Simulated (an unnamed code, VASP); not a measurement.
# Al9H in VASP and in the unnamed code

The input INCAR:

```
SYSTEM = Al9H
ALGO = Normal
DIPOL = 0.5 0.5 0.309
EDIFF = 1E-6
ENCUT = 520
GGA = PE
IDIPOL = 3
ISIF = 2
ISMEAR = 0
LASPH = .True.
LCHARG = .False.
LDIPOL = .True.
LREAL = .False.
LWAVE = .False.
NBANDS = 25
NELM = 60
PREC = Accurate
SIGMA = 0.1
```

The input KPOINTS:

```
k-points
0
Gamma
  9 3 1
  0 0 0
```

Contents of POSCAR:

```
Al9H
1.0
    2.8543223330      0.0000000000      0.0000000000
   -1.4271611665      9.7033329366      0.0000000000
    0.0000000000      0.0000000000     21.7902708969
Al H
9 1
Direct
    0.5324485604      0.0648971207      0.1835681630
    0.6709687938      0.3419375876      0.2292758741
    0.2986728405      0.5973456810      0.2384174163
    0.9263768872      0.8527537744      0.2475589585
    0.0639738222      0.1277383808      0.2937147080
    0.1995905480      0.4042696935      0.3452583266
    0.8288544886      0.6597110299      0.3524478004
    0.4526361687      0.9111292155      0.3607640453
    0.5925232094      0.1814597089      0.4034034702
    1.4675232094      1.0564597089      0.4350689783
```

Input for the unnamed code:

```yaml
crystal:
  lattice:
    - [2.854322333, 0.0, 0.0]
    - [-1.4271611665, 9.7033329366, 0.0]
    - [0.0, 0.0, 21.7902708969]
  atoms:
    - { symbol: Al, position: [0.5324485604, 0.0648971207, 0.183568163] }
    - { symbol: Al, position: [0.6709687938, 0.3419375876, 0.2292758741] }
    - { symbol: Al, position: [0.2986728405, 0.597345681, 0.2384174163] }
    - { symbol: Al, position: [0.9263768872, 0.8527537744, 0.2475589585] }
    - { symbol: Al, position: [0.0639738222, 0.1277383808, 0.293714708] }
    - { symbol: Al, position: [0.199590548, 0.4042696935, 0.3452583266] }
    - { symbol: Al, position: [0.8288544886, 0.6597110299, 0.3524478004] }
    - { symbol: Al, position: [0.4526361687, 0.9111292155, 0.3607640453] }
    - { symbol: Al, position: [0.5925232094, 0.1814597089, 0.4034034702] }
    - { symbol: H, position: [1.4675232094, 1.0564597089, 0.4350689783] }
basis:
  ecutwfc: 420
kpoints:
  mp_grid: { grid: [9, 3, 1] }
hamiltonian:
  xc: pbe
scf:
  occupations: { method: gaussian, width: 0.1 }
output:
  forces: true
  eigenvalues: true
efield:
  axis: 3
  dipole_correction: true
  ramp_width: 0.04
```

Alike in both runs: task single point; functional PBE; k mesh 9 × 3 × 1; occupations gaussian, width 0.1 eV; no spin polarisation.

|  | VASP | unnamed code |
| --- | --- | --- |
| version | VASP 6.6.1 | unnamed code |
| potentials or method | VASP PAW PBE potentials, release 64 (Al, H) | scalar-relativistic, plane waves, PAW |
| plane-wave cutoff (eV) | 520 | 420 |
| valence electrons in the cell | 28 | 28 |

```tsv
	VASP	unnamed code	unnamed code less VASP
gap on the k mesh at the Fermi level (eV)	none	none	-
rms of the force components (eV/Å)	1.111	1.111	+0.0005
```

Atom by atom the forces differ by 0.001 eV/Å (rms over components). A gap of «none» marks a metal or a gap that the smearing closes.

How long it took:

|  | VASP | unnamed code |
| --- | --- | --- |
| wall time | not given | 8.8 s |
| run on | 1 core | 1 thread |
| processor | AMD EPYC 9R45 (Zen 5) | Intel Xeon 6975P-C (Granite Rapids) |
| launch command | `mpirun -np 1 vasp_std > vasp.out` | `dft run input.yaml --threads 1 --pin off --max-ram 3072MiB --backend cpu --events-out ev --progress --plain --runs-dir out` |

Each run was timed once on a shared host, so it is rough. A run may also have computed things that aren't shown. The unnamed code was a development build. These times show the scale of the cost.
